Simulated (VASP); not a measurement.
# FePt (R-3m) in VASP: notebook, part 2 of 2

VASP 6.6.1. The steps go on from the part before.

## (6) Single point, r2SCAN

This run uses another cell than the first one, of 14.13 Å³/atom.

POSCAR reads:

```
FePt
1.0
   -1.8829287838     -1.8829287838     -3.8139328512
   -1.8829287838     -3.8139328512     -1.8829287838
   -3.8139328512     -1.8829287838     -1.8829287838
Fe Pt
1 1
Direct
    0.0000000000      0.0000000000      0.0000000000
    0.5000000000      0.5000000000      0.5000000000
```

INCAR.step1 reads:

```
ALGO = Normal ; EDIFF = 1E-4
ENCUT = 520 ; GGA = PE
ISMEAR = 0 ; LASPH = T
LCHARG = F ; LREAL = F
LWAVE = T ; NBANDS = 16
NELM = 60 ; PREC = Accurate
SIGMA = 0.1
```

INCAR.step2 reads:

```
ALGO = Normal ; EDIFF = 1E-6
ENCUT = 520 ; ISIF = 2
ISMEAR = 0 ; ISTART = 1
LASPH = T ; LCHARG = F
LMIXTAU = T ; LREAL = F
LWAVE = F ; METAGGA = R2SCAN
NBANDS = 16 ; NELM = 60
PREC = Accurate ; SIGMA = 0.1
```

KPOINTS reads:

```
k-points
0
Gamma
  18 18 18
```

Potentials or basis: VASP PAW PBE potentials, release 64 (Fe, Pt).

The run is started by

```console
cat potpaw_PBE.64/Fe/POTCAR potpaw_PBE.64/Pt/POTCAR > POTCAR
cp INCAR.step1 INCAR
mpirun -np 1 vasp_std > vasp.out
cp INCAR.step2 INCAR
mpirun -np 1 vasp_std > vasp.out
```

OUTCAR:

```text
EDIFF = 1E-6
   ENCUT = 520
   ISIF = 2
   ISMEAR = 0
   ISTART = 1
   LASPH = T
   LREAL = F
   METAGGA = R2SCAN
   NELM = 60
   PREC = Accurate

 ion  position               nearest neighbor table
   1  0.000  0.000  0.000-   2 2.70   2 2.70   2 2.70   2 2.70   2 2.70   2 2.70
   2  0.500  0.500  0.500-   1 2.70   1 2.70   1 2.70   1 2.70   1 2.70   1 2.70

  LATTYP: Found a trigonal (rhomboedric) cell.
 ALAT       =     4.6515508600
 COS(alpha) =     0.8276660552

  Lattice vectors:

 A1 = (  -1.8829287838,  -1.8829287838,  -3.8139328512)
 A2 = (  -1.8829287838,  -3.8139328512,  -1.8829287838)
 A3 = (  -3.8139328512,  -1.8829287838,  -1.8829287838)

Analysis of symmetry for initial positions (statically):
=====================================================================
 Subroutine PRICEL returns:
 Original cell was already a primitive cell.

 Routine SETGRP: Setting up the symmetry group for a
 trigonal (rhombohedral) supercell.

 Subroutine GETGRP returns: Found 12 space group operations
 (whereof 12 operations were pure point group operations)
 out of a pool of 12 trial point group operations.

The static configuration has the point symmetry D_3d.

Analysis of symmetry for dynamics (positions and initial velocities):
=====================================================================
 Subroutine PRICEL returns:
 Original cell was already a primitive cell.

 Routine SETGRP: Setting up the symmetry group for a
 trigonal (rhombohedral) supercell.

 Subroutine GETGRP returns: Found 12 space group operations
 (whereof 12 operations were pure point group operations)
 out of a pool of 12 trial point group operations.

The dynamic configuration has the point symmetry D_3d.

 Subroutine INISYM returns: Found 12 space group operations
 (whereof 12 operations are pure point group operations),
 and found     1 'primitive' translations

----------------------------------------------------------------------------------------

[... 112 lines left out ...]
     AMIX_MAG =   1.60;   BMIX_MAG =  1.00
  volume/ion in A,a.u.               =      14.13        95.37
  Fermi-wavevector in a.u.,A,eV,Ry     =   1.408503  2.661685 26.992340  1.983881
  Thomas-Fermi vector in A             =   2.530654
   LORBIT       =      0    0 simple, 1 ext, 2 COOP (PROOUT), +10 PAW based schemes
   METAGGA = R2SCAN    functional components
   LHFCALC =     F    Hartree Fock is set to
   AEXX    =    0.0000 exact exchange contribution
   IVDW    =     0    specifies the selected vdW correction
   LEPSILON=     F    determine dielectric tensor
   LRPA    =     F    only Hartree local field effects (RPA)
 non-spin polarized calculation
 Gauss-broadening in eV      SIGMA  =   0.10
  energy-cutoff  :      520.00
  volume of cell :       28.26
 maximum number of plane-waves:       774
   NGX = 17   NGY = 17   NGZ = 17

 number of electron      17.9999998 magnetization

 Free energy of the ion-electron system (eV)
  ---------------------------------------------------
  ext. energy  EPLUGINS =         0.00000000
  ---------------------------------------------------
  free energy    TOTEN  =       -64.68632621 eV

  energy without entropy =      -64.66536247  energy(sigma->0) =      -64.67584434

 E-fermi :   8.0190     XC(G=0): -14.0325

 val. band max:        8.0185573078   @ k =  -0.1667   0.1667   0.1667
 cond. band min:       8.0204583625   @ k =  -0.3889   0.2778   0.1667
 fundamental gap:      0.0019010547
 Fermi energy:         8.0189860972

 k-point     1 :       0.0000    0.0000    0.0000
  band No.  band energies     occupation
      1      -1.7322      2.00000
      2       1.5798      2.00000
      3       4.0433      2.00000
      4       4.0433      2.00000
      5       5.7470      2.00000
      6       5.7470      2.00000
[... 433 lines left out ...]
      3       3.5656      2.00000
      4       3.7008      2.00000
      5       5.5014      2.00000
      6       5.8648      2.00000
[... 8 lines left out ...]
     15      24.1077      0.00000
     16      24.6786      0.00000

 [... further k-points ...]

------------------------ aborting loop because EDIFF is reached ----------------------------------------

  FORCE on cell =-STRESS in cart. coord.  units (eV):
  Direction    XX          YY          ZZ          XY          YZ          ZX
  --------------------------------------------------------------------------------------
  -------------------------------------------------------------------------------------
  Total       -3.6131798     -3.6131798     -3.6131798     -0.1944677     -0.1944677     -0.1944677
  in kB     -204.8219882   -204.8219882   -204.8219882    -11.0238780    -11.0238780    -11.0238780
  external PRESSURE =    -204.8219882 kB  Pullay stress =       0.0000000 kB

 VOLUME and BASIS-vectors are now :
 -----------------------------------------------------------------------------
  energy-cutoff  :      520.00
  volume of cell :       28.26
      direct lattice vectors                 reciprocal lattice vectors
    -1.882928784 -1.882928784 -3.813932851     0.128645177  0.128645177 -0.389220123
    -1.882928784 -3.813932851 -1.882928784     0.128645177 -0.389220123  0.128645177
    -3.813932851 -1.882928784 -1.882928784    -0.389220123  0.128645177  0.128645177

 POSITION                                       TOTAL-FORCE (eV/Angst)
 -----------------------------------------------------------------------------------
      0.00000      0.00000      0.00000        -0.000000     -0.000000     -0.000000
     -3.78990     -3.78990     -3.78990         0.000000      0.000000      0.000000
 -----------------------------------------------------------------------------------
    total drift:                               -0.000000     -0.000000     -0.000000

  FREE ENERGIE OF THE ION-ELECTRON SYSTEM (eV)
  ---------------------------------------------------
  free  energy   TOTEN  =       -64.6863262078 eV

  energy  without entropy=      -64.6653624743  energy(sigma->0) =      -64.67584434
```

OUTCAR.step1:

```text
EDIFF = 1E-4
   ENCUT = 520
   GGA = PE
   ISMEAR = 0
   LASPH = T
[... 677 lines left out ...]
 -----------------------------------------------------------------------------------
      0.00000      0.00000      0.00000        -0.000000     -0.000000      0.000000
     -3.78990     -3.78990     -3.78990         0.000000      0.000000     -0.000000
 -----------------------------------------------------------------------------------
    total drift:                               -0.000000     -0.000000     -0.000000

  FREE ENERGIE OF THE ION-ELECTRON SYSTEM (eV)
  ---------------------------------------------------
  free  energy   TOTEN  =       -13.8575195160 eV

  energy  without entropy=      -13.8345990920  energy(sigma->0) =      -13.84605930
```

OSZICAR.step1:

```text
N       E                     dE             d eps       ncg     rms          rms(c)
DAV:   1     0.875123571879E+02    0.87512E+02   -0.88977E+03 19112   0.128E+03
DAV:   2    -0.128967886411E+02   -0.10041E+03   -0.90123E+02 19072   0.239E+02
DAV:   3    -0.157152539746E+02   -0.28185E+01   -0.27358E+01 23496   0.482E+01
DAV:   4    -0.157453338668E+02   -0.30080E-01   -0.30069E-01 21664   0.423E+00
DAV:   5    -0.157461971756E+02   -0.86331E-03   -0.86330E-03 24296   0.808E-01    0.159E+01
DAV:   6    -0.187060510970E+02   -0.29599E+01   -0.14949E+01 18704   0.765E+01    0.268E+01
DAV:   7    -0.141351966314E+02    0.45709E+01   -0.11969E+01 23664   0.833E+01    0.909E+00
DAV:   8    -0.139111555349E+02    0.22404E+00   -0.41072E-01 23856   0.783E+00    0.331E+00
DAV:   9    -0.138590835143E+02    0.52072E-01   -0.62223E-02 26144   0.441E+00    0.509E-01
DAV:  10    -0.138582513338E+02    0.83218E-03   -0.35887E-03 23992   0.721E-01    0.391E-01
DAV:  11    -0.138574977956E+02    0.75354E-03   -0.11229E-03 26304   0.426E-01    0.139E-01
DAV:  12    -0.138575195160E+02   -0.21720E-04   -0.91927E-05 13144   0.147E-01
   1 F= -.13857520E+02 E0= -.13846059E+02  d E =-.229204E-01
```

It took 28 min on 1 thread of AMD EPYC 9R45 (Zen 5), shared host; peak memory 0.43 GiB.

Results:

```yaml
Free_energy: -64.6863 eV
Pressure: -20.5 GPa
Band_gap_on_the_k_mesh: zero (bands 9 and 10 overlap by 1.56 eV)
```

Stress tensor (GPa, compression positive):
```
-20.48  -1.10  -1.10
 -1.10 -20.48  -1.10
 -1.10  -1.10 -20.48
```

Caveat: the cell stands under tension; the PAW data sets were made with another functional, which shifts forces and pressure a little; spin-orbit coupling is left out, which moves the levels of the heavy elements; the run has no spin polarisation. Spin polarisation is off, so any magnetic state and its effect on volume and gap are missing.

## (7) Overview

| level | spin | cell | k mesh | gap on the mesh (eV) | pressure (GPa) | moment (μB) |
| --- | --- | --- | --- | --- | --- | --- |
| PBE | collinear, ferromagnetic start | a = 4.622 Å, angles 33.6°, 2 atoms | 6 × 6 × 6 | none | 10.5 | 3.07 |
| PBE | off | a = 4.514 Å, angles 34.5°, 2 atoms | 18 × 18 × 18 | none | -0.4 | - |
| PBE | off | a = 4.652 Å, angles 34.1°, 2 atoms | 18 × 18 × 18 | none | -15.0 | - |
| PBE | collinear, ferromagnetic start | a = 4.663 Å, angles 34.0°, 2 atoms | 12 × 12 × 12 | none | -0.9 | 3.12 |
| r2SCAN | off | a = 4.652 Å, angles 34.1°, 2 atoms | 18 × 18 × 18 | none | -20.5 | - |

Alike in all rows: task single point; potentials or basis VASP PAW PBE potentials, release 64 (Fe, Pt); cutoff (eV) 520; smearing gaussian 0.1 eV.

Caveats: some runs use coarse meshes; spin-orbit coupling is left out, which moves the levels of the heavy elements; the cell stands under tension (at least some runs); the PAW data sets were made with another functional, which shifts forces and pressure a little (at least some runs).

Absolute energies hang on the potentials; compare differences alone.

The gap in the log of VASP goes by the Fermi energy; the results here count the filled bands.